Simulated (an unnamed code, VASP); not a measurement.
Ge: VASP beside the unnamed code

```xyz
2
Lattice="0.0000 2.8287 2.8287 2.8287 0.0000 2.8287 2.8287 2.8287 0.0000" Properties=species:S:1:pos:R:3 pbc="T T T"
Ge    2.8287    2.8287    2.8287
Ge    4.2430    4.2430    4.2430
```

Alike in both runs: task relaxation of cell and atoms; functional PBE; k mesh 5 × 5 × 5; occupations fermi-dirac, width 0.05 eV; no spin polarisation.

```csv
,VASP,unnamed code
version,VASP 6.6.1,unnamed code
potentials or method,"VASP PAW PBE potentials, release 64 (Ge_d)","plane waves (420 eV) with PAW (set soft_1), scalar-relativistic"
plane-wave cutoff (eV),500,420
valence electrons in the cell,28,28
```

```tsv
	VASP	unnamed code	unnamed code less VASP
relaxed volume (Å³/atom)	23.98	24.04	+0.064
relaxed length of the cell vector where the two differ most in proportion (Å)	4.078	4.082	+0.0036
```

The k mesh is coarse, so the values compare programs but aren't converged.

Cost of the runs:

- unnamed code: 1.2 s of wall time on 2 threads of an Arm Neoverse V2, started by `dft run input.yaml --threads 2 --pin off --max-ram 5120MiB --backend cpu --events-out ev --progress --plain --runs-dir out`.

Each run was timed once on a shared host, so it is rough. The unnamed code's time covers its whole relaxation, of 5 steps. The unnamed code was a development build. These times show the scale of the cost.
